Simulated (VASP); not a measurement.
## Mg2TeS: single point with LDA

Mg2TeS:

```
CELL_PARAMETERS angstrom
4.29200 0.00000 0.00000
-2.14600 3.71698 0.00000
0.00000 0.00000 6.98122
ATOMIC_POSITIONS crystal
S 0.66667 0.33333 0.00578
Te 0.33333 0.66667 0.49519
Mg 0.66667 0.33333 0.65560
Mg 0.33333 0.66667 0.09343
```

| Item | Value |
| --- | --- |
| Program | VASP 6.6.1 |
| Task | single point |
| Functional | LDA |
| Potentials or basis | VASP PAW LDA potentials, release 64 (S, Te, Mg) |
| Cutoff | 600 eV |
| k mesh | 6 × 6 × 2 |
| Occupations | gaussian, width 0.01 eV |
| Spin | no spin polarisation |

```yaml
Pressure: -2.0 GPa
Band_gap_on_the_k_mesh: 1.35 eV
```

Forces on the atoms (eV/Å):
```
S    0.000  0.000  0.001
Te   0.000  0.000  0.001
Mg   0.000  0.000 -0.002
Mg   0.000  0.000  0.000
```

Levels at points of the mesh, in eV from the valence-band top:
| k point | band 5 | band 6 | band 7 | band 8 | band 9 | band 10 | band 11 | band 12 |
| --- | --- | --- | --- | --- | --- | --- | --- | --- |
| (0.00, 0.00, 0.00) | -1.92 | -0.86 | 0.00 | 0.00 | 1.35 | 3.46 | 5.45 | 5.45 |
| (0.50, 0.00, 0.00) | -2.82 | -2.40 | -1.68 | -0.71 | 2.82 | 3.63 | 3.90 | 5.54 |
| (0.00, 0.00, 0.50) | -1.91 | -1.91 | -0.04 | -0.04 | 2.62 | 3.96 | 4.85 | 5.49 |
| (0.50, 0.00, 0.50) | -2.33 | -1.94 | -1.36 | -0.85 | 2.70 | 3.10 | 4.10 | 4.39 |

Run time: 36 s on 1 thread of Intel Xeon 8481C, with other jobs on the host, peak memory 0.23 GiB.

Caveat: the k points lie up to 0.45 Å⁻¹ apart; spin-orbit coupling is left out, which moves the levels of the heavy elements.
